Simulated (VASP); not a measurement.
CoO: single point with PBEsol+U

Crystal: CoO.

```xyz
4
Lattice="0.0000 3.0160 0.0000 3.0160 0.0000 0.0000 3.0160 3.0160 -4.2145" Properties=species:S:1:pos:R:3 pbc="T T T"
Co    0.0000    0.0000    0.0000
Co    1.5080    1.5080   -2.1073
O     3.0160    3.0160   -2.1073
O     1.5080    1.5080    0.0000
```

* Program: VASP 6.6.1
* Task: single point
* Functional: PBEsol
* Potentials or basis: VASP PAW PBE potentials, release 64 (Co, O)
* Cutoff: 600 eV
* k mesh: 8 × 8 × 8
* Occupations: gaussian, width 0.05 eV
* Spin: collinear spin, antiferromagnetic start
* Starting moments: [3.3, -3.3, 0.0, 0.0] μB
* Hubbard terms: Co d U = 7.0 eV

The pressure is -4.3 GPa and the band gap on the k mesh is 2.02 eV. The net moment is 0.00 μB per cell. The site moments are Co +2.86, -2.86; O -0.07, +0.07 μB and the valence electrons inside the program's atomic spheres are Co 7.87; O 5.00.

Stress tensor (GPa, compression positive):
```
-8.91  0.00  0.00
 0.00 -8.91  0.00
 0.00  0.00  4.93
```

Levels at points of the mesh, in eV from the valence-band top:
Spin up:
| k point | band 13 | band 14 | band 15 | band 16 | band 17 | band 18 |
| --- | --- | --- | --- | --- | --- | --- |
| (0.00, 0.00, 0.00) | -1.68 | -1.68 | -1.55 | 2.02 | 2.20 | 3.02 |
| (0.50, 0.00, 0.00) | -2.06 | -0.31 | 0.00 | 3.90 | 4.99 | 5.88 |
| (0.50, 0.50, 0.00) | -2.97 | -2.88 | -2.81 | 3.54 | 4.25 | 4.76 |
| (0.00, 0.00, 0.50) | -1.81 | -1.51 | -1.51 | 2.02 | 3.02 | 4.19 |
| (0.50, 0.00, 0.50) | -2.14 | -1.40 | -0.66 | 3.88 | 4.72 | 4.99 |
| (0.50, 0.50, 0.50) | -2.22 | -2.22 | -1.92 | 3.56 | 4.25 | 5.40 |
Spin down:
| k point | band 13 | band 14 | band 15 | band 16 | band 17 | band 18 |
| --- | --- | --- | --- | --- | --- | --- |
| (0.00, 0.00, 0.00) | -1.68 | -1.68 | -1.55 | 2.02 | 2.20 | 3.02 |
| (0.50, 0.00, 0.00) | -2.06 | -0.31 | 0.00 | 3.90 | 4.99 | 5.88 |
| (0.50, 0.50, 0.00) | -2.97 | -2.88 | -2.81 | 3.54 | 4.25 | 4.76 |
| (0.00, 0.00, 0.50) | -1.81 | -1.51 | -1.51 | 2.02 | 3.02 | 4.19 |
| (0.50, 0.00, 0.50) | -2.14 | -1.40 | -0.66 | 3.88 | 4.72 | 4.99 |
| (0.50, 0.50, 0.50) | -2.22 | -2.22 | -1.92 | 3.56 | 4.25 | 5.40 |

Eigenvalues of the final occupation matrices:
```csv
site,spin,trace,eigenvalues
site 1 d,1,5.01,0.98 0.98 0.98 1.03 1.03
site 1 d,2,2.18,0.03 0.09 0.11 0.98 0.98
site 2 d,1,2.18,0.03 0.09 0.11 0.98 0.98
site 2 d,2,5.01,0.98 0.98 0.98 1.03 1.03
```

Wall time 4.1 min on 1 thread of Oxide Virtual Turin-like Processor (shared host), peak memory 0.25 GiB.

Caveat: the stress differs along the axes, from -9 to 5 GPa; the PAW data sets were made with another functional, which shifts forces and pressure a little. A k mesh can miss the band edges.
